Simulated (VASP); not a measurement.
Here is a VASP 6.6.1 calculation.

The input INCAR:

```
ALGO     = Normal         # electronic algorithm
EDIFF    = 1E-6           # SCF threshold, eV
ENCUT    = 1000           # plane-wave cutoff, eV
GGA      = PE             # functional
GGA_COMPAT= False        
ISIF     = 2              # what is computed and relaxed
ISMEAR   = -1             # smearing method
IVDW     = 12             # dispersion correction
LASPH    = True           # aspherical terms in the spheres
LCHARG   = False          # write CHGCAR
LREAL    = Auto         
LWAVE    = False          # write WAVECAR
NBANDS   = 54             # bands
NELM     = 120            # most SCF steps
PREC     = Accurate       # precision mode
SIGMA    = 0.02           # smearing width, eV
```

Contents of KPOINTS:

```
k-points
0
Gamma
  1 1 1
```

File POSCAR:

```
N
1.0
    7.9916580000      0.0000000000      0.0000000000
    0.0000000000      7.9916580000      0.0000000000
    0.0000000000      0.0000000000      7.9916580000
N
16
Direct
    0.5268409484      0.9877163416      0.8905828485
    0.4572205972      0.9215958921      0.7914253048
    0.9884549864      0.0644134003     -0.0357083339
    0.9591355418      0.0969199227      0.0951953061
    0.3624506758      0.1945779112      0.3002858008
    0.3777318048      0.2851341586      0.1973369222
    0.6943465880      0.4387783160      0.7645672335
    0.6282726892      0.3836263324      0.6567252422
    0.8258140417     -0.0414935552      0.5219097529
    0.7390107600      0.0343776281      0.4462883875
    1.0119908339      0.6497059045      0.2284281897
    0.8781228059      0.6162366696      0.2270642065
    0.0951531515      0.3692834104      0.5954802493
    0.1854635069      0.3150410030      0.6846236201
    0.4513310251      0.6764220410      0.3815412702
    0.4398126434      0.7567673236      0.2700298996
```

Potentials or basis: VASP PAW PBE potentials, release 64 (N_h).

Run with:

```console
$ cat potpaw_PBE.64/N_h/POTCAR > POTCAR
$ mpirun -np 1 vasp_gam > vasp.out
```

What does it give for the largest force?

0.120 eV/Å.

What does it give for the dispersion energy per atom?

-0.036 eV.

Predict the pressure.

-0.2 GPa.

Forces in eV/Å, atoms in the order of the input:
```
N   -0.030 -0.023 -0.052
N    0.027  0.029  0.056
N   -0.034  0.016  0.062
N    0.032 -0.014 -0.077
N   -0.008 -0.011 -0.009
N    0.009  0.004 -0.006
N    0.000  0.001 -0.007
N   -0.008  0.008  0.024
N    0.079 -0.063  0.065
N   -0.065  0.062 -0.057
N   -0.027 -0.020 -0.006
N    0.022  0.005  0.007
N    0.034 -0.027  0.034
N   -0.024  0.029 -0.032
N   -0.004 -0.017  0.024
N   -0.004  0.021 -0.027
```

Caveat: the k points lie up to 0.79 Å⁻¹ apart.

Run time: the PBE+D3(BJ) single point behind this (16 atoms in its input) took 3.1 min on one MPI rank of Intel Xeon 6975P-C (Granite Rapids). The host was shared with other jobs.
